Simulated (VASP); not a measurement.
# Rh (P6_3/mmc) in VASP: single point with PBEsol

Aim: the single point of Rh with PBEsol.

Everything below comes from runs of VASP 6.6.1. Logs are shortened: lines on timing, memory, paths and dates and some standing lists are left out, and cuts for length are marked.

### Step 1. The cell of the first run

Symmetry: P6_3/mmc, No. 194, hexagonal system. Conventional cell: a = 2.686 Å, b = 2.686 Å, c = 4.337 Å, α = 90.00°, β = 90.00°, γ = 120.00°. Rh (site symmetry -6m2) has 12 Rh at 2.67 to 2.69 Å within 3.5 Å.

This isn't the form of Rh at room conditions, which is fcc.

### Step 2. Single point, PBEsol

INCAR

```
SYSTEM = Rh
  PREC = Accurate
  ENCUT = 520
  EDIFF = 1E-7
  ISMEAR = 0
  SIGMA = 0.1
  LREAL = .FALSE.
  LASPH = .TRUE.
  NELM = 100
  ALGO = Fast
  ISIF = 2
  LWAVE = .FALSE.
  LCHARG = .TRUE.
  GGA = PS
  LELF = .TRUE.
  LVHAR = .TRUE.
  NBANDS = 22
```

KPOINTS

```
regular mesh
0
G
  24 24 14
  0 0 0
```

POSCAR

```
Rh
1.0
    2.6862295934      0.0000000000      0.0000000000
   -1.3431147967      2.3263430683      0.0000000000
    0.0000000000      0.0000000000      4.3371781735
Rh
2
Direct
    0.6666666667      0.3333333333      0.7500000000
    0.3333333333      0.6666666667      0.2500000000
```

Potentials or basis: VASP PAW PBE potentials, release 64 (Rh_pv).

Run with:

```console
$ cat potpaw_PBE.64/Rh_pv/POTCAR > POTCAR
$ mpirun -np 1 vasp_std > vasp.out
```

OUTCAR:

```text
SYSTEM = Rh
   PREC = Accurate
   ENCUT = 520
   EDIFF = 1E-7
   ISMEAR = 0
   LREAL = .FALSE.
   LASPH = .TRUE.
   NELM = 100
   ISIF = 2
   GGA = PS

 ion  position               nearest neighbor table
   1  0.667  0.333  0.750-   2 2.67   2 2.67   2 2.67   2 2.67   2 2.67   2 2.67
   2  0.333  0.667  0.250-   1 2.67   1 2.67   1 2.67   1 2.67   1 2.67   1 2.67

  LATTYP: Found a hexagonal cell.
 ALAT       =     2.6862295934
 C/A-ratio  =     1.6145969742

  Lattice vectors:

 A1 = (   2.6862295934,   0.0000000000,   0.0000000000)
 A2 = (  -1.3431147967,   2.3263430683,   0.0000000000)
 A3 = (   0.0000000000,   0.0000000000,   4.3371781735)

Analysis of symmetry for initial positions (statically):
=====================================================================
 Subroutine PRICEL returns:
 Original cell was already a primitive cell.

 Routine SETGRP: Setting up the symmetry group for a
 hexagonal supercell.

 Subroutine GETGRP returns: Found 24 space group operations
 (whereof 12 operations were pure point group operations)
 out of a pool of 24 trial point group operations.

The static configuration has the point symmetry D_3d.
 The point group associated with its full space group is D_6h.

Analysis of symmetry for dynamics (positions and initial velocities):
=====================================================================
 Subroutine PRICEL returns:
 Original cell was already a primitive cell.

 Routine SETGRP: Setting up the symmetry group for a
 hexagonal supercell.

 Subroutine GETGRP returns: Found 24 space group operations
 (whereof 12 operations were pure point group operations)
 out of a pool of 24 trial point group operations.

The dynamic configuration has the point symmetry D_3d.
 The point group associated with its full space group is D_6h.

 Subroutine INISYM returns: Found 24 space group operations
 (whereof 12 operations are pure point group operations),
 and found     1 'primitive' translations

----------------------------------------------------------------------------------------

                                     Primitive cell

  volume of cell :      27.1034

  direct lattice vectors                    reciprocal lattice vectors
     2.686229593  0.000000000  0.000000000     0.372268998  0.214929606  0.000000000
    -1.343114797  2.326343068  0.000000000     0.000000000  0.429859213  0.000000000
     0.000000000  0.000000000  4.337178173     0.000000000  0.000000000  0.230564657

  length of vectors
     2.686229593  2.686229593  4.337178173     0.429859213  0.429859213  0.230564657

  position of ions in fractional coordinates (direct lattice)
     0.666666667  0.333333333  0.750000000
     0.333333333  0.666666667  0.250000000
[... 79 lines left out ...]
   EDIFFG = 0.1E-05   stopping-criterion for IOM
   NSW    =      0    number of steps for IOM
   IBRION =     -1    ionic relax: 0-MD 1-quasi-New 2-CG
   NFREE  =      0    steps in history (QN), initial steepest desc. (CG)
   ISIF   =      2    stress and relaxation
   ISYM   =      2    0-nonsym 1-usesym 2-fastsym
   POTIM  = 0.5000    time-step for ionic-motion
   TEBEG  =    0.0;   TEEND  =   0.0 temperature during run
   PSTRESS=    0.0 pullay stress
   NELECT =      30.0000    total number of electrons
   NUPDOWN=      -1.0000    fix difference up-down
   EMIN   =  10.00;   EMAX   =-10.00  energy-range for DOS
   EFERMI =   0.00;   METHOD = LEGACY
   ISMEAR =     0;   SIGMA  =   0.10  broadening in eV -4-tet -1-fermi 0-gaus
   EFERMI_NEDOS =   21; number of points for ismear=-14 and -15
   IALGO  =     68    algorithm
   IMIX   =      4    mixing-type and parameters
     AMIX     =   0.40;   BMIX     =  1.00
     AMIX_MAG =   1.60;   BMIX_MAG =  1.00
  volume/ion in A,a.u.               =      13.55        91.45
  Fermi-wavevector in a.u.,A,eV,Ry     =   1.693456  3.200167 39.018686  2.867793
  Thomas-Fermi vector in A             =   2.774858
   LORBIT       =      0    0 simple, 1 ext, 2 COOP (PROOUT), +10 PAW based schemes
   GGA     = PS    functional components
   LHFCALC =     F    Hartree Fock is set to
   AEXX    =    0.0000 exact exchange contribution
   IVDW    =     0    specifies the selected vdW correction
   LEPSILON=     F    determine dielectric tensor
   LRPA    =     F    only Hartree local field effects (RPA)
 non-spin polarized calculation
 RMM-DIIS sequential band-by-band and
 Gauss-broadening in eV      SIGMA  =   0.10
  energy-cutoff  :      520.00
  volume of cell :       27.10
 maximum number of plane-waves:       760
 NGX is ok and might be reduce to    20

 number of electron      30.0000004 magnetization

 Free energy of the ion-electron system (eV)
  ---------------------------------------------------
  ext. energy  EPLUGINS =         0.00000000
  ---------------------------------------------------
  free energy    TOTEN  =       -16.20346797 eV

  energy without entropy =      -16.18762476  energy(sigma->0) =      -16.19554636

 E-fermi :  12.1260     XC(G=0): -14.3096

 val. band max:       12.1255732231   @ k =   0.2083   0.0417   0.4286
 cond. band min:      12.1306922331   @ k =   0.3333   0.0833   0.0714
 fundamental gap:      0.0051190100
 Fermi energy:        12.1259970187

 k-point     1 :       0.0000    0.0000    0.0000
  band No.  band energies     occupation
      1     -35.1217      2.00000
      2     -34.4279      2.00000
      3     -34.4279      2.00000
      4     -34.3257      2.00000
      5     -34.3140      2.00000
      6     -34.3140      2.00000
[... 589 lines left out ...]
     21      24.9818      0.00000
     22      26.4746      0.00000

 [... further k-points ...]

------------------------ aborting loop because EDIFF is reached ----------------------------------------

  FORCE on cell =-STRESS in cart. coord.  units (eV):
  Direction    XX          YY          ZZ          XY          YZ          ZX
  --------------------------------------------------------------------------------------
  -------------------------------------------------------------------------------------
  Total       -0.0088491     -0.0088491     -0.0110353      0.0000000      0.0000000      0.0000000
  in kB       -0.5230982     -0.5230982     -0.6523367      0.0000000      0.0000000      0.0000000
  external PRESSURE =      -0.5661777 kB  Pullay stress =       0.0000000 kB

 VOLUME and BASIS-vectors are now :
 -----------------------------------------------------------------------------
  energy-cutoff  :      520.00
  volume of cell :       27.10
      direct lattice vectors                 reciprocal lattice vectors
     2.686229593  0.000000000  0.000000000     0.372268998  0.214929606  0.000000000
    -1.343114797  2.326343068  0.000000000     0.000000000  0.429859213  0.000000000
     0.000000000  0.000000000  4.337178173     0.000000000  0.000000000  0.230564657

 POSITION                                       TOTAL-FORCE (eV/Angst)
 -----------------------------------------------------------------------------------
      1.34311      0.77545      3.25288        -0.000000     -0.000000      0.000000
     -0.00000      1.55090      1.08429         0.000000      0.000000      0.000000
 -----------------------------------------------------------------------------------
    total drift:                                0.000000     -0.000000      0.000000

  FREE ENERGIE OF THE ION-ELECTRON SYSTEM (eV)
  ---------------------------------------------------
  free  energy   TOTEN  =       -16.2034679657 eV

  energy  without entropy=      -16.1876247571  energy(sigma->0) =      -16.19554636
```

stdout:

```text
POSCAR found type information on POSCAR Rh
 POSCAR found :  1 types and       2 ions
 scaLAPACK will be used
 -----------------------------------------------------------------------------
|                                                                             |
|                                                                             |
|     You enforced a specific xc type in the INCAR file but a different       |
|     I HOPE YOU KNOW WHAT YOU ARE DOING!                                     |
|                                                                             |
 -----------------------------------------------------------------------------

 LDA part: xc-table for (Slater+PW92), standard interpolation
 POSCAR, INCAR and KPOINTS ok, starting setup
 FFT: planning ... GRIDC
 FFT: planning ... GRID_SOFT
 FFT: planning ... GRID
 WAVECAR not read
 entering main loop
WARNING in EDDRMM: call to ZHEGV failed, returncode =   8  4     22
WARNING in EDDRMM: call to ZHEGV failed, returncode =   8  4     22
WARNING in EDDRMM: call to ZHEGV failed, returncode =   6  3     22
WARNING in EDDRMM: call to ZHEGV failed, returncode =   8  4     21
WARNING in EDDRMM: call to ZHEGV failed, returncode =   8  4     21
```

Run time: 1.8 min. Hardware: 1 thread of AMD EPYC 9R45 (Zen 5), shared host; peak memory 0.29 GiB.

Results:

```
Free energy            : -16.2035 eV
Pressure               : -0.1 GPa
Band gap on the k mesh : zero (bands 15 and 16 overlap by 2.51 eV)
```

Caveat: the PAW data sets were made with another functional, which shifts forces and pressure a little.
